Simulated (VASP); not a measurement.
# WS2 (P6_3/mmc) in VASP: phonons with PBE+D3(BJ)

Aim: the phonons of WS2 with PBE+D3(BJ).

Program: VASP 6.6.1. These are calculated values, not measurements. Logs are shortened: lines on timing, memory, paths and dates and some standing lists are left out, and cuts for length are marked.

**1. The cell of the first run**

The structure is hexagonal, space group P6_3/mmc (No. 194). The conventional cell has a = 3.154 Å, b = 3.154 Å, c = 12.140 Å, α = 90.00°, β = 90.00°, γ = 120.00°. W (site symmetry -6m2) has 6 S at 2.41 Å and 6 W at 3.15 Å within 3.2 Å. S (site symmetry 3m) has 3 W at 2.41 Å and 7 S at 3.15 Å within 3.2 Å.

**2. Phonons, PBE+D3(BJ)**

Contents of INCAR:

```
SYSTEM = WS2
PREC = Accurate ; ENCUT = 520
EDIFF = 1E-8 ; ISMEAR = 0
SIGMA = 0.05 ; LREAL = .FALSE.
LASPH = .TRUE. ; NELM = 60
ALGO = Normal ; ISIF = 2
LWAVE = .FALSE. ; LCHARG = .FALSE.
GGA = PE ; IVDW = 12
IBRION = 6 ; NFREE = 2
POTIM = 0.015 ; NSW = 1
KPAR = 2
```

Contents of KPOINTS:

```
Automatic mesh
0
G
  12 12 4
  0 0 0
```

Contents of POSCAR:

```
WS2
1.0
    3.1542061832      0.0000000000      0.0000000000
   -1.5771030916      2.7316226834      0.0000000000
    0.0000000000      0.0000000000     12.1399091344
W S
2 4
Direct
    0.3333333333      0.6666666667      0.2500000000
    0.6666666667      0.3333333333      0.7500000000
    0.3333333333      0.6666666667      0.6202874207
    0.6666666667      0.3333333333      0.1202874207
    0.3333333333      0.6666666667      0.8797125793
    0.6666666667      0.3333333333      0.3797125793
```

Potentials or basis: VASP PAW PBE potentials, release 64 (W_sv, S).

Run with:

```console
> cat potpaw_PBE.64/W_sv/POTCAR potpaw_PBE.64/S/POTCAR > POTCAR
> mpirun -np 2 vasp_std > vasp.out
```

OUTCAR:

```text
SYSTEM = WS2
   PREC = Accurate
   ENCUT = 520
   EDIFF = 1E-8
   ISMEAR = 0
   LREAL = .FALSE.
   LASPH = .TRUE.
   NELM = 60
   ISIF = 2
   GGA = PE
   IVDW = 12
   IBRION = 6
   NFREE = 2
   POTIM = 0.015
   NSW = 1
 IVDW          = 12

 ion  position               nearest neighbor table
   1  0.333  0.667  0.250-   4 2.41   6 2.41   4 2.41   6 2.41   4 2.41   6 2.41
   2  0.667  0.333  0.750-   3 2.41   5 2.41   3 2.41   5 2.41   3 2.41   5 2.41
   3  0.333  0.667  0.620-   2 2.41   2 2.41   2 2.41
   4  0.667  0.333  0.120-   1 2.41   1 2.41   1 2.41
   5  0.333  0.667  0.880-   2 2.41   2 2.41   2 2.41
   6  0.667  0.333  0.380-   1 2.41   1 2.41   1 2.41

  LATTYP: Found a hexagonal cell.
 ALAT       =     3.1542061832
 C/A-ratio  =     3.8488001194

  Lattice vectors:

 A1 = (   3.1542061832,   0.0000000000,   0.0000000000)
 A2 = (  -1.5771030916,   2.7316226834,   0.0000000000)
 A3 = (   0.0000000000,   0.0000000000,  12.1399091344)

Analysis of symmetry for initial positions (statically):
=====================================================================
 Subroutine PRICEL returns:
 Original cell was already a primitive cell.

 Routine SETGRP: Setting up the symmetry group for a
 hexagonal supercell.

 Subroutine GETGRP returns: Found 24 space group operations
 (whereof 12 operations were pure point group operations)
 out of a pool of 24 trial point group operations.

The static configuration has the point symmetry D_3d.
 The point group associated with its full space group is D_6h.

Analysis of symmetry for dynamics (positions and initial velocities):
=====================================================================
 Subroutine PRICEL returns:
 Original cell was already a primitive cell.

 Routine SETGRP: Setting up the symmetry group for a
 hexagonal supercell.

 Subroutine GETGRP returns: Found 24 space group operations
 (whereof 12 operations were pure point group operations)
 out of a pool of 24 trial point group operations.

The dynamic configuration has the point symmetry D_3d.
 The point group associated with its full space group is D_6h.

 Subroutine INISYM returns: Found 24 space group operations
 (whereof 12 operations are pure point group operations),
 and found     1 'primitive' translations

----------------------------------------------------------------------------------------

                                     Primitive cell

  volume of cell :     104.5987

  direct lattice vectors                    reciprocal lattice vectors
     3.154206183  0.000000000  0.000000000     0.317036979  0.183041385  0.000000000
    -1.577103092  2.731622683  0.000000000     0.000000000  0.366082771  0.000000000
     0.000000000  0.000000000 12.139909134     0.000000000  0.000000000  0.082372939

  length of vectors
     3.154206183  3.154206183 12.139909134     0.366082771  0.366082771  0.082372939

  position of ions in fractional coordinates (direct lattice)
     0.333333333  0.666666667  0.250000000
     0.666666667  0.333333333  0.750000000
     0.333333333  0.666666667  0.620287421
     0.666666667  0.333333333  0.120287421
     0.333333333  0.666666667  0.879712579
     0.666666667  0.333333333  0.379712579

  ion indices of the primitive-cell ions
   primitive index   ion index
                 1           1
                 2           2
                 3           3
                 4           4
                 5           5
                 6           6

----------------------------------------------------------------------------------------

 KPOINTS: Automatic mesh

Automatic generation of k-mesh.
 Grid dimensions read from file:
 generate k-points for:   12   12    4

 Generating k-lattice:

  Cartesian coordinates                     Fractional coordinates (reciprocal lattice)
     0.026419748  0.015253449  0.000000000     0.083333333  0.000000000  0.000000000
     0.000000000  0.030506898  0.000000000     0.000000000  0.083333333  0.000000000
[... 47 lines left out ...]
   NGXF,Y,Z  is equivalent  to a cutoff of  25.30, 25.30, 24.65 a.u.
 SYSTEM =  WS2
   PREC   = accura    normal or accurate (medium, high low for compatibility)
   ISTART =      0    job   : 0-new  1-cont  2-samecut
   ICHARG =      2    charge: 1-file 2-atom 10-const
   ISPIN  =      1    spin polarized calculation?
   LNONCOLLINEAR =      F non collinear calculations
   LSORBIT =      F    spin-orbit coupling
   LASPH  =      T    aspherical Exc in radial PAW
   ENCUT  =  520.0 eV  38.22 Ry    6.18 a.u.   5.86  5.86 22.57*2*pi/ulx,y,z
   NELM   =     60;   NELMIN=  2; NELMDL= -5     # of ELM steps
   EDIFF  = 0.1E-07   stopping-criterion for ELM
   LREAL  =      F    real-space projection
   EDIFFG = 0.1E-06   stopping-criterion for IOM
   NSW    =    109    number of steps for IOM
   IBRION =      6    ionic relax: 0-MD 1-quasi-New 2-CG
   NFREE  =      2    steps in history (QN), initial steepest desc. (CG)
   ISIF   =      2    stress and relaxation
   ISYM   =      2    0-nonsym 1-usesym 2-fastsym
   POTIM  = 0.0150    time-step for ionic-motion
   TEBEG  =    0.0;   TEEND  =   0.0 temperature during run
   PSTRESS=    0.0 pullay stress
   NELECT =      52.0000    total number of electrons
   NUPDOWN=      -1.0000    fix difference up-down
   EMIN   =  10.00;   EMAX   =-10.00  energy-range for DOS
   EFERMI =   0.00;   METHOD = LEGACY
   ISMEAR =     0;   SIGMA  =   0.05  broadening in eV -4-tet -1-fermi 0-gaus
   EFERMI_NEDOS =   21; number of points for ismear=-14 and -15
   IALGO  =     38    algorithm
   IMIX   =      4    mixing-type and parameters
     AMIX     =   0.40;   BMIX     =  1.00
     AMIX_MAG =   1.60;   BMIX_MAG =  1.00
  volume/ion in A,a.u.               =      17.43       117.64
  Fermi-wavevector in a.u.,A,eV,Ry     =   1.296882  2.450752 22.883686  1.681903
  Thomas-Fermi vector in A             =   2.428310
   LORBIT       =      0    0 simple, 1 ext, 2 COOP (PROOUT), +10 PAW based schemes
   GGA     = PE    functional components
   LHFCALC =     F    Hartree Fock is set to
   AEXX    =    0.0000 exact exchange contribution
   IVDW    =    12    specifies the selected vdW correction
   LEPSILON=     F    determine dielectric tensor
   LRPA    =     F    only Hartree local field effects (RPA)
 finite differences with symmetry
 non-spin polarized calculation
 Gauss-broadening in eV      SIGMA  =   0.05
  energy-cutoff  :      520.00
  volume of cell :      104.60
 maximum number of plane-waves:      2841
 NGX is ok and might be reduce to    24
   NGX = 11   NGY = 11   NGZ = 45

--------------------------------------- Ionic step        1  -------------------------------------------

 number of electron      51.9999998 magnetization

 Free energy of the ion-electron system (eV)
  ---------------------------------------------------
  ext. energy  EPLUGINS =         0.00000000
  ---------------------------------------------------
  free energy    TOTEN  =       -47.18918468 eV

  energy without entropy =      -47.18918468  energy(sigma->0) =      -47.18918468

------------------------ aborting loop because EDIFF is reached ----------------------------------------

 Edisp (eV)   -2.61078

 E8    (eV) :    -1.0972
[... 343 lines left out ...]
--------------------------------------- Ionic step        9  -------------------------------------------

 number of electron      51.9999999 magnetization

 Free energy of the ion-electron system (eV)
  ---------------------------------------------------
  ext. energy  EPLUGINS =         0.00000000
  ---------------------------------------------------
  free energy    TOTEN  =       -47.18698559 eV

  energy without entropy =      -47.18698559  energy(sigma->0) =      -47.18698559

 E-fermi :   8.0600     XC(G=0): -11.0833

 val. band max:        7.7222206065   @ k =   0.0000   0.0000   0.0000
 cond. band min:       8.6241765236   @ k =   0.1667   0.1667   0.0000
 fundamental gap:      0.9019559171
 Fermi energy:         8.0600214849

 k-point     1 :       0.0000    0.0000    0.0000
  band No.  band energies     occupation
      1     -66.9224      2.00000
      2     -66.9215      2.00000
      3     -31.1789      2.00000
      4     -31.1762      2.00000
      5     -31.0010      2.00000
      6     -31.0010      2.00000
[... 805 lines left out ...]
     30       9.9649      0.00000
     31      10.6627      0.00000

 [... further k-points ...]

------------------------ aborting loop because EDIFF is reached ----------------------------------------

 Edisp (eV)   -2.61094

 E8    (eV) :    -1.0972
[... 29 lines left out ...]
  FREE ENERGIE OF THE ION-ELECTRON SYSTEM (eV)
  ---------------------------------------------------
  free  energy   TOTEN  =       -49.7979222954 eV

  energy  without entropy=      -49.7979222954  energy(sigma->0) =      -49.79792230

 INTERNAL STRAIN TENSORS FROM DISPLACED ATOMS
 ============================================

 INTERNAL STRAIN TENSOR FOR ION    1 for displacements in x,y,z  (eV/Angst):
          X           Y           Z          XY          YZ          ZX
  --------------------------------------------------------------------------------
  x     0.00000     0.00000     0.00000    -7.08437     0.00000     0.00000
  y    -7.08437     7.08437     0.00000     0.00000     0.00000     0.00000
  z    -0.00000     0.00000     0.00000     0.00000    -0.00000     0.00000

 INTERNAL STRAIN TENSOR FOR ION    6 for displacements in x,y,z  (eV/Angst):
          X           Y           Z          XY          YZ          ZX
  --------------------------------------------------------------------------------
  x     0.00000    -0.00000     0.00000     3.68490     0.00000   -15.21820
  y     3.68490    -3.68490     0.00000     0.00000   -15.21821     0.00000
  z   -11.30702   -11.30702   -29.58651     0.00000     0.00000    -0.00000

 Eigenvectors and eigenvalues of the dynamical matrix
 ----------------------------------------------------

   1 f  =   13.129829 THz    82.497150 2PiTHz  437.963960 cm-1    54.300586 meV
             X         Y         Z           dx          dy          dz
     -0.000000  1.821082  3.034977    -0.000000    0.000000   -0.348654
      1.577103  0.910541  9.104932    -0.000000    0.000000    0.348654
     -0.000000  1.821082  7.530233     0.000000   -0.000000   -0.434995
      1.577103  0.910541  1.460278     0.000000   -0.000000    0.434995
     -0.000000  1.821082 10.679631     0.000000   -0.000000   -0.434995
      1.577103  0.910541  4.609676     0.000000   -0.000000    0.434995
[... 145 lines left out ...]
  18 f/i=    0.000465 THz     0.002923 2PiTHz    0.015517 cm-1     0.001924 meV
             X         Y         Z           dx          dy          dz
     -0.000000  1.821082  3.034977     0.000000    0.000000   -0.608832
      1.577103  0.910541  9.104932     0.000000    0.000000   -0.608832
     -0.000000  1.821082  7.530233     0.000000    0.000000   -0.254287
      1.577103  0.910541  1.460278     0.000000    0.000000   -0.254287
     -0.000000  1.821082 10.679631     0.000000    0.000000   -0.254287
      1.577103  0.910541  4.609676     0.000000    0.000000   -0.254287

 ELASTIC MODULI CONTR FROM IONIC RELAXATION (kBar)
 Direction    XX          YY          ZZ          XY          YZ          ZX
 --------------------------------------------------------------------------------
 XX        -453.7143   -298.8549   -984.6049      0.0000      0.0000     -0.0000
 YY        -298.8549   -453.7143   -984.6049     -0.0000      0.0000      0.0000
 ZZ        -984.6049   -984.6049  -2576.3662      0.0000      0.0000     -0.0000
 XY           0.0000     -0.0000      0.0000    -77.4297      0.0000     -0.0000
 YZ           0.0000      0.0000      0.0000      0.0000  -1388.7777      0.0000
 ZX          -0.0000      0.0000     -0.0000      0.0000      0.0000  -1388.7773
 --------------------------------------------------------------------------------
```

It took 9 min on 2 MPI ranks of Intel Xeon 6975P-C (Granite Rapids), shared host; peak memory 1.2 GiB.

Results:

```yaml
Highest_phonon_frequency_at_Γ_LO-TO_splitting_left_out: 438 cm⁻¹
Dispersion_energy_per_atom: -0.435 eV
```

Phonon frequencies in cm⁻¹ (negative: imaginary):
| q point | frequencies |
| --- | --- |
| (0.000, 0.000, 0.000) | 0 0 0 29 29 51 291 291 294 294 350 350 350 350 411 420 431 438 |

Caveat: spin-orbit coupling is left out, which moves the levels of the heavy elements.
